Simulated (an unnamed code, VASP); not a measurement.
# One calculation of W, two programs

The input INCAR:

```
PREC = Accurate ; ENCUT = 520
EDIFF = 1E-7 ; ISMEAR = 0
SIGMA = 0.15 ; LREAL = F
LASPH = T ; NELM = 80
ALGO = Fast ; ISIF = 2
LWAVE = F ; LCHARG = T
GGA = PE ; LELF = T
LVHAR = T ; NBANDS = 21
```

The input KPOINTS:

```
regular mesh
0
Gamma
  10 10 10
```

File POSCAR:

```
W
1.0
    0.0000000000     -3.1835586448      0.0000000000
   -3.1835586448      0.0000000000      0.0000000000
    0.0000000000      0.0000000000     -3.1835586448
W
2
Direct
    0.4697606707      0.6319098296      0.5218912903
    0.0302393293     -0.1319098296     -0.0218912903
```

Input for the unnamed code:

```yaml
crystal:
  lattice:
    - [0.0, -3.1835586448, 0.0]
    - [-3.1835586448, 0.0, 0.0]
    - [0.0, 0.0, -3.1835586448]
  atoms:
    - { symbol: W, position: [0.4697606707, 0.6319098296, 0.5218912903] }
    - { symbol: W, position: [0.0302393293, -0.1319098296, -0.0218912903] }
basis:
  ecutwfc: 420
kpoints:
  mp_grid: { grid: [10, 10, 10] }
hamiltonian:
  xc: pbe
scf:
  occupations: { method: gaussian, width: 0.15 }
output:
  forces: true
  stress: true
  eigenvalues: true
```

Change from the starting cell: all atoms moved at random, sigma 0.4 Å a component.

Alike in both runs: task single point; functional PBE; k mesh 10 × 10 × 10; occupations gaussian, width 0.15 eV; no spin polarisation.

|  | VASP | unnamed code |
| --- | --- | --- |
| version | VASP 6.6.1 | unnamed code |
| potentials or method | VASP PAW PBE potentials, release 64 (W_sv) | scalar-relativistic, plane waves, PAW |
| plane-wave cutoff (eV) | 520 | 420 |
| valence electrons in the cell | 28 | 28 |

VASP gave:

- gap on the k mesh at the Fermi level (eV): none
- rms of the force components (eV/Å): 6.450

Problem. What did the unnamed code give for the same quantities?

Solution. gap on the k mesh at the Fermi level (eV): none; rms of the force components (eV/Å): 6.105.

Atom by atom the forces differ by 0.355 eV/Å (rms over components). A gap of «none» marks a metal or a gap that the smearing closes. With one functional, cell and mesh, what is left measures potentials, basis and numerics.

Spin-orbit coupling is off throughout.

Cost of the runs:

|  | unnamed code | VASP |
| --- | --- | --- |
| wall time | 45 s | not given |
| run on | 1 thread | 1 core |
| processor | AMD EPYC (Zen 3) | Intel Xeon Platinum 8559C (Emerald Rapids) |
| launch command | `dft run input.yaml --threads 1 --pin off --max-ram 2560MiB --backend cpu --events-out ev --progress --plain --runs-dir out` | `mpirun -np 1 vasp_std > vasp.out` |

Each run was timed once on a shared host, so it is rough. A time includes anything else that the run computed. The unnamed code was a development build.
